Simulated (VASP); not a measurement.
A run of VASP 6.6.1 is set up as follows.

File INCAR:

```
SYSTEM = Th3N4
PREC = Accurate ; ENCUT = 600
EDIFF = 1E-6 ; ISMEAR = 0
SIGMA = 0.02 ; LREAL = .False.
LASPH = .True. ; NELM = 100
ALGO = Normal ; ISIF = 3
LWAVE = .False. ; LCHARG = .False.
GGA = PS ; IBRION = 2
NSW = 100 ; EDIFFG = -0.005
```

Contents of KPOINTS:

```
regular mesh
0
Gamma
  9 9 9
  0 0 0
```

POSCAR

```
Th3N4
1.0
    1.9273328011      1.1127461099      8.9767542320
   -1.9273328011      1.1127461099      8.9767542320
    0.0000000000     -2.2254922247      8.9767542314
Th N
3 4
Direct
    0.0000000000      0.0000000000      0.0000000000
    0.2222395138      0.2222395138      0.2222395138
    0.7777604862      0.7777604862      0.7777604862
    0.1323597594      0.1323597594      0.1323597594
    0.8676402406      0.8676402406      0.8676402406
    0.3770378335      0.3770378335      0.3770378335
    0.6229621665      0.6229621665      0.6229621665
```

Potentials or basis: VASP PAW PBE potentials, release 64 (Th, N).

Launch:

```sh
$ cat potpaw_PBE.64/Th/POTCAR potpaw_PBE.64/N/POTCAR > POTCAR
$ mpirun -np 1 vasp_std > vasp.out
```

Task: What does it give for the space group after relaxing (to 0.1 Å)?

Result: R-3m (No. 166).

Task: Predict the relaxed volume.

Result: 16.51 Å³/atom.

The path:
```tsv
step	energy change (eV)	largest force (eV/Å)	pressure (GPa)	volume (Å³)
1	0.0000	0.0793	0.20	115.51
2	0.0002	0.0632	-0.47	115.85
3	-0.0002	0.0211	-0.08	115.65
4	-0.0003	0.0052	0.01	115.56
5	-0.0003	0.0019	0.01	115.58
```

Caveat: the PAW data sets were made with another functional, which shifts forces and pressure a little.

The PBEsol cell relaxation behind this (7 atoms in its input) took 2.7 h of wall time on one MPI rank of Intel Xeon Platinum 8175M (Skylake/Cascade Lake). The host was shared, so the time is rough.
